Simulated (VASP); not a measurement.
Here is a VASP 6.6.1 calculation.

The input INCAR:

```
PREC     = Accurate       # precision mode
ENCUT    = 600            # plane-wave cutoff, eV
EDIFF    = 1E-6           # SCF threshold, eV
ISMEAR   = 0              # smearing method
SIGMA    = 0.1            # smearing width, eV
LREAL    = False          # projectors in reciprocal space
LASPH    = True           # aspherical terms in the spheres
NELM     = 200            # most SCF steps
ALGO     = Normal         # electronic algorithm
ISIF     = 2              # what is computed and relaxed
LWAVE    = False          # write WAVECAR
LCHARG   = True           # write CHGCAR
ISPIN    = 2              # spin polarisation
MAGMOM   = 0 7.56 0 0     # initial moments
LORBIT   = 11             # projections on sites
LMAXMIX  = 6              # l up to which the mixer works
GGA      = PE             # functional
LELF     = True           # ELF
LVHAR    = True         
NBANDS   = 32             # bands
GGA_COMPAT= False
```

Contents of KPOINTS:

```
Automatic mesh
0
Gamma
  6 6 4
```

The input POSCAR:

```
LaGdO2
1.0
    3.0876234844      0.0000000000      0.0000000000
    0.0000000000      3.2836786513      0.0000000000
    0.0000000000      0.0000000000      6.5214984970
La Gd O
1 1 2
Direct
    0.0000000000      0.0000000000      0.5000000000
    0.0000000000      0.5000000000      0.0000000000
    0.5000000000      0.0000000000      0.8044360415
    0.5000000000      0.0000000000      0.1955639585
```

Potentials or basis: VASP PAW PBE potentials, release 64 (La, Gd, O).

The run is started by

```bash
$ cat potpaw_PBE.64/La/POTCAR potpaw_PBE.64/Gd/POTCAR potpaw_PBE.64/O/POTCAR > POTCAR
$ mpirun -np 1 vasp_std > vasp.out
```

Question: What does it give for the net moment?

Answer: 7.25 μB per cell.

Question: Predict the site moments.

Answer: La +0.04; Gd +6.84; O -0.01 μB.

Forces in eV/Å, atoms in the order of the input:
```
La   0.000  0.000  0.000
Gd   0.000  0.000  0.000
O    0.000  0.000  0.003
O    0.000  0.000 -0.003
```

Caveat: a cell with one magnetic atom can't hold antiferromagnetic order, which such compounds often take. The state reached can hang on the start; a lower one may exist.

Timing: the PBE single point behind this (4 atoms in its input) took 12 min on one MPI rank of virtual AMD Turin. The host was shared with other jobs, which can slow a run.
